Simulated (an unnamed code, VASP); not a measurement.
Ir12CO: VASP beside the unnamed code

The input INCAR:

```
SYSTEM = Ir12CO
ALGO = Normal ; DIPOL = 0.5 0.5 0.299
EDIFF = 1E-6 ; ENCUT = 520
GGA = PE ; IDIPOL = 3
ISIF = 2 ; ISMEAR = 0
IVDW = 12 ; LASPH = .True.
LCHARG = .False. ; LDIPOL = .True.
LREAL = .False. ; LWAVE = .False.
NBANDS = 72 ; NELM = 80
PREC = Accurate ; SIGMA = 0.1
```

The input KPOINTS:

```
k-points
0
Gamma
  6 6 1
  0 0 0
```

File POSCAR:

```
Ir12CO
1.0
    5.4309029927      0.0000000000      0.0000000000
   -2.7154514963      4.7032999572      0.0000000000
    0.0000000000      0.0000000000     23.3903533333
Ir O C
12 1 1
Direct
    0.3333333333      0.1666666667      0.1710106702
    0.3333333333      0.6666666667      0.1710106702
    0.8333333333      0.1666666667      0.1710106702
    0.8333333333      0.6666666667      0.1710106702
    0.1666666667      0.3333333333      0.2637950696
    0.1666666667      0.8333333333      0.2637950696
    0.6666666667      0.3333333333      0.2637950696
    0.6666666667      0.8333333333      0.2637950696
    0.0000000000      0.0000000000      0.3565723533
    0.0000000000      0.5000000000      0.3565723533
    0.5000000000      0.0000000000      0.3565723533
    0.5000000000      0.5000000000      0.3565723533
    0.0000000000      0.0000000000      0.4848303560
    0.0000000000      0.0000000000      0.5339959237
```

Input for the unnamed code:

```yaml
crystal:
  lattice:
    - [5.4309029927, 0.0, 0.0]
    - [-2.7154514963, 4.7032999572, 0.0]
    - [0.0, 0.0, 23.3903533333]
  atoms:
    - { symbol: Ir, position: [0.3333333333, 0.1666666667, 0.1710106702] }
    - { symbol: Ir, position: [0.3333333333, 0.6666666667, 0.1710106702] }
    - { symbol: Ir, position: [0.8333333333, 0.1666666667, 0.1710106702] }
    - { symbol: Ir, position: [0.8333333333, 0.6666666667, 0.1710106702] }
    - { symbol: Ir, position: [0.1666666667, 0.3333333333, 0.2637950696] }
    - { symbol: Ir, position: [0.1666666667, 0.8333333333, 0.2637950696] }
    - { symbol: Ir, position: [0.6666666667, 0.3333333333, 0.2637950696] }
    - { symbol: Ir, position: [0.6666666667, 0.8333333333, 0.2637950696] }
    - { symbol: Ir, position: [0.0, 0.0, 0.3565723533] }
    - { symbol: Ir, position: [0.0, 0.5, 0.3565723533] }
    - { symbol: Ir, position: [0.5, 0.0, 0.3565723533] }
    - { symbol: Ir, position: [0.5, 0.5, 0.3565723533] }
    - { symbol: O, position: [0.0, 0.0, 0.484830356] }
    - { symbol: C, position: [0.0, 0.0, 0.5339959237] }
basis:
  ecutwfc: 420
kpoints:
  mp_grid: { grid: [6, 6, 1] }
hamiltonian:
  xc: pbe
  pseudopotentials: { kind: paw, paw: { folder: soft_1 } }
  dispersion: d3bj
scf:
  occupations: { method: gaussian, width: 0.1 }
output:
  forces: true
  eigenvalues: true
efield:
  axis: 3
  dipole_correction: true
  ramp_width: 0.04
```

Alike in both runs: task single point; functional PBE; dispersion D3(BJ); k mesh 6 × 6 × 1; occupations gaussian, width 0.1 eV; no spin polarisation.

|  | VASP | unnamed code |
| --- | --- | --- |
| version | VASP 6.6.1 | unnamed code |
| potentials or method | VASP PAW PBE potentials, release 64 (Ir, O, C) | scalar-relativistic, plane waves, PAW |
| plane-wave cutoff (eV) | 520 | 420 |
| valence electrons in the cell | 118 | 214 |

The unnamed code gave:

| Item | Value |
| --- | --- |
| gap on the k mesh at the Fermi level (eV) | none |
| rms of the force components (eV/Å) | 0.340 |

**Question.** Estimate VASP's values.

**Answer.** gap on the k mesh at the Fermi level (eV): none; rms of the force components (eV/Å): 0.163.

Atom by atom the forces differ by 0.179 eV/Å (rms over components). A gap of «none» marks a metal or a gap that the smearing closes. One of these differences is far larger than is usual between the two programs; its cause wasn't traced. VASP's potentials hold 118 valence electrons a cell and the unnamed code's 214, so a difference there can come from the potentials and not from the codes.

Neither program's run includes spin-orbit coupling. Noted on VASP's run: the standard files for N, O and F lose accuracy on very short bonds.

Time and hardware:

- unnamed code: 12 s of wall time on 4 threads of an Arm Neoverse V2, started by `dft run input.yaml --threads 4 --pin off --max-ram 12288MiB --backend cpu --events-out ev --progress --plain --runs-dir out`.

Each run was timed once on a shared host, so it is rough. A time includes anything else that the run computed. The unnamed code was a development build. These times show the scale of the cost.
